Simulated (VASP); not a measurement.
MgF2, 6 atoms in the cell. The structure is tetragonal, space group P4_2/mnm (No. 136). The conventional cell has a = 4.625 Å, b = 4.625 Å, c = 3.052 Å, α = 90.00°, β = 90.00°, γ = 90.00°. Within 2.6 Å of Mg (site symmetry mmm) lie 6 F at 1.98 to 2.00 Å. Within 2.6 Å of F (site symmetry m2m) lie 3 Mg at 1.98 to 2.00 Å and 1 F at 2.58 Å. 

```yaml
Program: VASP 6.6.1
Task: single point
Functional: PBE
Potentials_or_basis: VASP PAW PBE potentials, release 64 (Mg, F)
Cutoff: 600 eV
k_mesh: 4 × 4 × 5
Occupations: gaussian, width 0.01 eV
Spin: no spin polarisation
Dipole_correction: no
Further_INCAR_settings: ALGO = Normal; EDIFF = 1e-06; NBANDS = 25
```

Potentials or basis: VASP PAW PBE potentials, release 64 (Mg, F).

Launch:

```bash
$ cat potpaw_PBE.64/Mg/POTCAR potpaw_PBE.64/F/POTCAR > POTCAR
$ mpirun -np 1 vasp_std > vasp.out
```

Hardware: 1 thread of Intel Xeon 8259CL, with other jobs on the host.

Q: Estimate the wall time of this run.

A: It took 41 s on 1 thread of Intel Xeon 8259CL (shared host), peak memory 0.19 GiB. Counts: scf iterations 11, k points 18.
